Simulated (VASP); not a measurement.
# Ti (P6_3/mmc) in VASP: single point with LDA

Aim: the single point of Ti with LDA.

Everything below comes from runs of VASP 6.6.1. Logs are shortened: lines on timing, memory, paths and dates and some standing lists are left out, and cuts for length are marked.

### Step 1. The cell of the first run

It takes space group P6_3/mmc (No. 194, hexagonal). Conventional cell: a = 2.864 Å, b = 2.864 Å, c = 4.535 Å, α = 90.00°, β = 90.00°, γ = 120.00°. Ti (site symmetry -6m2) has 12 Ti at 2.81 to 2.86 Å within 3.7 Å.

### Step 2. Single point, LDA

The input, INCAR:

```
  PREC = Accurate
  ENCUT = 500
  EDIFF = 1E-6
  ISMEAR = 0
  SIGMA = 0.1
  LREAL = F
  LASPH = T
  NELM = 120
  ALGO = Normal
  ISIF = 2
  LWAVE = F
  LCHARG = F
  GGA = CA
  NBANDS = 19
  GGA_COMPAT = F
```

The input, KPOINTS:

```
Automatic mesh
0
Gamma
  18 18 10
```

The input, POSCAR:

```
Ti
1.0
    2.8637660606      0.0000000000      0.0000000000
   -1.4318830303      2.4800941590      0.0000000000
    0.0000000000      0.0000000000      4.5350467421
Ti
2
Direct
    0.3333333333      0.6666666667      0.2500000000
    0.6666666667      0.3333333333      0.7500000000
```

Potentials or basis: VASP PAW LDA potentials, release 64 (Ti_sv).

Command:

```console
$ cat potpaw_LDA.64/Ti_sv/POTCAR > POTCAR
$ mpirun -np 1 vasp_std > vasp.out
```

OUTCAR:

```text
PREC = Accurate
   ENCUT = 500
   EDIFF = 1E-6
   ISMEAR = 0
   LREAL = F
   LASPH = T
   NELM = 120
   ISIF = 2
   GGA = CA

 ion  position               nearest neighbor table
   1  0.333  0.667  0.250-   2 2.81   2 2.81   2 2.81   2 2.81   2 2.81   2 2.81
   2  0.667  0.333  0.750-   1 2.81   1 2.81   1 2.81   1 2.81   1 2.81   1 2.81

  LATTYP: Found a hexagonal cell.
 ALAT       =     2.8637660606
 C/A-ratio  =     1.5835953937

  Lattice vectors:

 A1 = (   2.8637660606,   0.0000000000,   0.0000000000)
 A2 = (  -1.4318830303,   2.4800941590,   0.0000000000)
 A3 = (   0.0000000000,   0.0000000000,   4.5350467421)

Analysis of symmetry for initial positions (statically):
=====================================================================
 Subroutine PRICEL returns:
 Original cell was already a primitive cell.

 Routine SETGRP: Setting up the symmetry group for a
 hexagonal supercell.

 Subroutine GETGRP returns: Found 24 space group operations
 (whereof 12 operations were pure point group operations)
 out of a pool of 24 trial point group operations.

The static configuration has the point symmetry D_3d.
 The point group associated with its full space group is D_6h.

Analysis of symmetry for dynamics (positions and initial velocities):
=====================================================================
 Subroutine PRICEL returns:
 Original cell was already a primitive cell.

 Routine SETGRP: Setting up the symmetry group for a
 hexagonal supercell.

 Subroutine GETGRP returns: Found 24 space group operations
 (whereof 12 operations were pure point group operations)
 out of a pool of 24 trial point group operations.

The dynamic configuration has the point symmetry D_3d.
 The point group associated with its full space group is D_6h.

 Subroutine INISYM returns: Found 24 space group operations
 (whereof 12 operations are pure point group operations),
 and found     1 'primitive' translations

----------------------------------------------------------------------------------------

                                     Primitive cell

  volume of cell :      32.2098

  direct lattice vectors                    reciprocal lattice vectors
     2.863766061  0.000000000  0.000000000     0.349190534  0.201605249  0.000000000
    -1.431883030  2.480094159  0.000000000     0.000000000  0.403210498  0.000000000
     0.000000000  0.000000000  4.535046742     0.000000000  0.000000000  0.220504894

  length of vectors
     2.863766061  2.863766061  4.535046742     0.403210498  0.403210498  0.220504894

  position of ions in fractional coordinates (direct lattice)
     0.333333333  0.666666667  0.250000000
     0.666666667  0.333333333  0.750000000

  ion indices of the primitive-cell ions
   primitive index   ion index
                 1           1
                 2           2

----------------------------------------------------------------------------------------

 KPOINTS: Automatic mesh

Automatic generation of k-mesh.
 Grid dimensions read from file:
 generate k-points for:   18   18   10

 Generating k-lattice:

  Cartesian coordinates                     Fractional coordinates (reciprocal lattice)
     0.019399474  0.011200292  0.000000000     0.055555556  0.000000000  0.000000000
     0.000000000  0.022400583  0.000000000     0.000000000  0.055555556  0.000000000
     0.000000000  0.000000000  0.022050489     0.000000000  0.000000000  0.100000000

  Length of vectors
     0.022400583  0.022400583  0.022050489

  Shift w.r.t. Gamma in fractional coordinates (k-lattice)
     0.000000000  0.000000000  0.000000000

 Subroutine IBZKPT returns following result:
 ===========================================

 Found    222 irreducible k-points:

 Following reciprocal coordinates:
            Coordinates               Weight
  0.000000  0.000000  0.000000      1.000000
  0.055556  0.000000  0.000000      6.000000
  0.111111  0.000000  0.000000      6.000000
  0.166667  0.000000  0.000000      6.000000
  0.222222  0.000000  0.000000      6.000000
  0.277778  0.000000  0.000000      6.000000
[... 16 lines left out ...]
  0.333333  0.111111  0.000000     12.000000
  0.388889  0.111111  0.000000     12.000000
 [... further k-points ...]
   k-points           NKPTS =    222   k-points in BZ     NKDIM =    222   number of bands    NBANDS=     19
   number of dos      NEDOS =    301   number of ions     NIONS =      2
   total plane-waves  NPLWV =  20736
   dimension x,y,z NGX =    24 NGY =   24 NGZ =   36
   dimension x,y,z NGXF=    48 NGYF=   48 NGZF=   72
   ions per type =               2
   NGX,Y,Z   is equivalent  to a cutoff of  13.93, 13.93, 13.20 a.u.
   NGXF,Y,Z  is equivalent  to a cutoff of  27.86, 27.86, 26.39 a.u.
 SYSTEM =  unknown system
   PREC   = accura    normal or accurate (medium, high low for compatibility)
   ISTART =      0    job   : 0-new  1-cont  2-samecut
   ICHARG =      2    charge: 1-file 2-atom 10-const
   ISPIN  =      1    spin polarized calculation?
   LNONCOLLINEAR =      F non collinear calculations
   LSORBIT =      F    spin-orbit coupling
   LASPH  =      T    aspherical Exc in radial PAW
   ENCUT  =  500.0 eV  36.75 Ry    6.06 a.u.   5.22  5.22  8.27*2*pi/ulx,y,z
   NELM   =    120;   NELMIN=  2; NELMDL= -5     # of ELM steps
   EDIFF  = 0.1E-05   stopping-criterion for ELM
   LREAL  =      F    real-space projection
   EDIFFG = 0.1E-04   stopping-criterion for IOM
   NSW    =      0    number of steps for IOM
   IBRION =     -1    ionic relax: 0-MD 1-quasi-New 2-CG
   NFREE  =      0    steps in history (QN), initial steepest desc. (CG)
   ISIF   =      2    stress and relaxation
   ISYM   =      2    0-nonsym 1-usesym 2-fastsym
   POTIM  = 0.5000    time-step for ionic-motion
   TEBEG  =    0.0;   TEEND  =   0.0 temperature during run
   PSTRESS=    0.0 pullay stress
   NELECT =      24.0000    total number of electrons
   NUPDOWN=      -1.0000    fix difference up-down
   EMIN   =  10.00;   EMAX   =-10.00  energy-range for DOS
   EFERMI =   0.00;   METHOD = LEGACY
   ISMEAR =     0;   SIGMA  =   0.10  broadening in eV -4-tet -1-fermi 0-gaus
   EFERMI_NEDOS =   21; number of points for ismear=-14 and -15
   IALGO  =     38    algorithm
   IMIX   =      4    mixing-type and parameters
     AMIX     =   0.40;   BMIX     =  1.00
     AMIX_MAG =   1.60;   BMIX_MAG =  1.00
  volume/ion in A,a.u.               =      16.10       108.68
  Fermi-wavevector in a.u.,A,eV,Ry     =   1.484167  2.804669 29.970254  2.202752
  Thomas-Fermi vector in A             =   2.597738
   LORBIT       =      0    0 simple, 1 ext, 2 COOP (PROOUT), +10 PAW based schemes
   GGA     = CA    functional components
   LHFCALC =     F    Hartree Fock is set to
   AEXX    =    0.0000 exact exchange contribution
   IVDW    =     0    specifies the selected vdW correction
   LEPSILON=     F    determine dielectric tensor
   LRPA    =     F    only Hartree local field effects (RPA)
 non-spin polarized calculation
 Gauss-broadening in eV      SIGMA  =   0.10
  energy-cutoff  :      500.00
  volume of cell :       32.21
 maximum number of plane-waves:       840
 NGX is ok and might be reduce to    24

 number of electron      24.0000003 magnetization

 Free energy of the ion-electron system (eV)
  ---------------------------------------------------
  ext. energy  EPLUGINS =         0.00000000
  ---------------------------------------------------
  free energy    TOTEN  =       -17.10470941 eV

  energy without entropy =      -17.09486311  energy(sigma->0) =      -17.09978626

 E-fermi :   8.9186     XC(G=0): -12.1509

 val. band max:        8.9166901385   @ k =   0.3889   0.1667   0.3000
 cond. band min:       8.9217865340   @ k =   0.0556   0.0000   0.5000
 fundamental gap:      0.0050963955
 Fermi energy:         8.9185996276

 k-point     1 :       0.0000    0.0000    0.0000
  band No.  band energies     occupation
      1     -47.1372      2.00000
      2     -46.9414      2.00000
      3     -24.2126      2.00000
      4     -23.3792      2.00000
      5     -23.3792      2.00000
      6     -23.2817      2.00000
[... 11 lines left out ...]
     18      10.6244      0.00000
     19      12.3337      0.00000

 k-point     2 :       0.0556    0.0000    0.0000
  band No.  band energies     occupation
      1     -47.1329      2.00000
      2     -46.9397      2.00000
      3     -24.2037      2.00000
      4     -23.3978      2.00000
      5     -23.3854      2.00000
      6     -23.2855      2.00000
[... 11 lines left out ...]
     18      10.5691      0.00000
     19      12.3644      0.00000

 k-point     3 :       0.1111    0.0000    0.0000
  band No.  band energies     occupation
      1     -47.1202      2.00000
      2     -46.9348      2.00000
      3     -24.1774      2.00000
      4     -23.4516      2.00000
      5     -23.4030      2.00000
      6     -23.3237      2.00000
[... 11 lines left out ...]
     18      10.4906      0.00000
     19      12.4414      0.00000

 k-point     4 :       0.1667    0.0000    0.0000
  band No.  band energies     occupation
      1     -47.1003      2.00000
      2     -46.9276      2.00000
      3     -24.1354      2.00000
      4     -23.5344      2.00000
      5     -23.4293      2.00000
      6     -23.4067      2.00000
[... 407 lines left out ...]
     18      12.4798      0.00000
     19      12.6743      0.00000

 k-point    23 :       0.3333    0.1111    0.0000
  band No.  band energies     occupation
      1     -46.9869      2.00000
      2     -46.9036      2.00000
      3     -23.9159      2.00000
      4     -23.8629      2.00000
      5     -23.7764      2.00000
      6     -23.5735      2.00000
[... 11 lines left out ...]
     18      12.6979      0.00000
     19      13.0281      0.00000

 k-point    24 :       0.3889    0.1111    0.0000
  band No.  band energies     occupation
      1     -46.9689      2.00000
      2     -46.9048      2.00000
      3     -23.9669      2.00000
      4     -23.8102      2.00000
      5     -23.8099      2.00000
      6     -23.5979      2.00000
[... 11 lines left out ...]
     18      12.7111      0.00000
     19      13.5817      0.00000

 [... further k-points ...]

------------------------ aborting loop because EDIFF is reached ----------------------------------------

  FORCE on cell =-STRESS in cart. coord.  units (eV):
  Direction    XX          YY          ZZ          XY          YZ          ZX
  --------------------------------------------------------------------------------------
  -------------------------------------------------------------------------------------
  Total       -0.0306697     -0.0306697     -0.0288521      0.0000000     -0.0000000      0.0000000
  in kB       -1.5255735     -1.5255735     -1.4351627      0.0000000     -0.0000000      0.0000000
  external PRESSURE =      -1.4954365 kB  Pullay stress =       0.0000000 kB

 VOLUME and BASIS-vectors are now :
 -----------------------------------------------------------------------------
  energy-cutoff  :      500.00
  volume of cell :       32.21
      direct lattice vectors                 reciprocal lattice vectors
     2.863766061  0.000000000  0.000000000     0.349190534  0.201605249  0.000000000
    -1.431883030  2.480094159  0.000000000     0.000000000  0.403210498  0.000000000
     0.000000000  0.000000000  4.535046742     0.000000000  0.000000000  0.220504894

 POSITION                                       TOTAL-FORCE (eV/Angst)
 -----------------------------------------------------------------------------------
     -0.00000      1.65340      1.13376         0.000000      0.000000      0.000000
      1.43188      0.82670      3.40129        -0.000000     -0.000000      0.000000
 -----------------------------------------------------------------------------------
    total drift:                                0.000000     -0.000000      0.000000

  FREE ENERGIE OF THE ION-ELECTRON SYSTEM (eV)
  ---------------------------------------------------
  free  energy   TOTEN  =       -17.1047094107 eV

  energy  without entropy=      -17.0948631131  energy(sigma->0) =      -17.09978626
```

It took 1.7 min on 1 thread of Intel Xeon 8481C, shared host; peak memory 0.22 GiB.

What came out:

- Free energy: -17.1047 eV
- Pressure: -0.1 GPa
- Band gap on the k mesh: zero (bands 12 and 13 overlap by 1.15 eV)
